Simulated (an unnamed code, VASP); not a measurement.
**Two plane-wave programs on ScRu3**

```
Sc Ru
1.0
     3.92627    0.00000    0.00000
     0.00000    3.92627    0.00000
     0.00000    0.00000    3.92627
Sc Ru
1 3
Cartesian
  0.0000 0.0000 0.0000
  0.0000 1.9631 1.9631
  1.9631 0.0000 1.9631
  1.9631 1.9631 0.0000
```

Alike in both runs: task single point; functional PBE; k mesh 12 × 12 × 12; occupations gaussian, width 0.1 eV; no spin polarisation.

```csv
,VASP,unnamed code
version,VASP 6.6.1,unnamed code
potentials or method,"VASP PAW PBE potentials, release 64 (Sc_sv, Ru_pv)","scalar-relativistic, plane waves, PAW"
plane-wave cutoff (eV),500,420
valence electrons in the cell,53,59
```

The unnamed code gave:

```
gap on the k mesh at the Fermi level (eV) : none
pressure (GPa)                            : 0.0
```

What did VASP give for the same quantities?

gap on the k mesh at the Fermi level (eV): none; pressure (GPa): 0.2.

A gap of «none» marks a metal or a gap that the smearing closes. The functional is the same, so the differences come from potentials, cutoffs and numerics. VASP's potentials hold 53 valence electrons a cell and the unnamed code's 59, so a difference there can come from the potentials and not from the codes.

Cost of the runs:

|  | VASP | unnamed code |
| --- | --- | --- |
| wall time | not given | 44 s |
| run on | 1 core | 1 thread |
| processor | Intel Xeon 8259CL | Arm Neoverse V1 |
| launch command | `mpirun -np 1 vasp_std > vasp.out` | `dft run input.yaml --threads 1 --pin off --max-ram 2560MiB --backend cpu --events-out ev --progress --plain --runs-dir out` |

Each run was timed once on a host shared with other jobs, which can slow it. A run may also have computed things that aren't shown. The unnamed code was a development build. These times show the scale of the cost.
